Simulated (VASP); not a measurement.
Write the native input for VASP 6.6.1 that does the following.

| Item | Value |
| --- | --- |
| Task | single point |
| Functional | PBE |
| Potentials or basis | VASP PAW PBE potentials, release 64 (In_d, Sb, As) |
| Cutoff | 500 eV |
| k mesh | 6 × 6 × 2 |
| Occupations | gaussian, width 0.1 eV |
| Spin | no spin polarisation |
| Dipole correction | no |
| Further INCAR settings | ALGO = Normal; EDIFF = 1e-06; NBANDS = 28 |

The structure of InSb2As3 lies in POSCAR:

```
InSb2As3
1.0
    4.8809797922      0.0000000000      0.0000000000
   -2.4404898961      4.2270524954      0.0000000000
    0.0000000000      0.0000000000      8.8139319083
In Sb As
1 2 3
Direct
    0.0000000000      0.0000000000      0.5253791705
    0.3333333333      0.6666666667      0.8398223847
    0.3333333333      0.6666666667      0.1666720972
    0.6666666667      0.3333333333      0.4569989024
    0.6666666667      0.3333333333      0.1767545603
    0.0000000000      0.0000000000      0.8343719148
```

The cell was generated, and may not be a known phase.

These files were run (other wordings do the same):

INCAR

```
SYSTEM = InSb2As3
  ALGO = Normal
  EDIFF = 1E-6
  ENCUT = 500
  GGA = PE
  GGA_COMPAT = .FALSE.
  ISIF = 2
  ISMEAR = 0
  LASPH = .TRUE.
  LCHARG = .FALSE.
  LREAL = .FALSE.
  LWAVE = .FALSE.
  NBANDS = 28
  NELM = 120
  PREC = Accurate
  SIGMA = 0.1
```

KPOINTS

```
k-points
0
G
  6 6 2
  0 0 0
```

Potentials or basis: VASP PAW PBE potentials, release 64 (In_d, Sb, As).

Run with:

```bash
$ cat potpaw_PBE.64/In_d/POTCAR potpaw_PBE.64/Sb/POTCAR potpaw_PBE.64/As/POTCAR > POTCAR
$ mpirun -np 1 vasp_std > vasp.out
```

It gave:

| Item | Value |
| --- | --- |
| Pressure | -0.3 GPa |
| Largest force | 0.152 eV/Å |
| Band gap on the k mesh | zero (bands 19 and 20 overlap by 1.23 eV) |

Caveat: spin-orbit coupling is left out, which moves the levels of the heavy elements.

It used 110 s of CPU time on 1 thread of Intel Xeon 8481C, on a shared host.
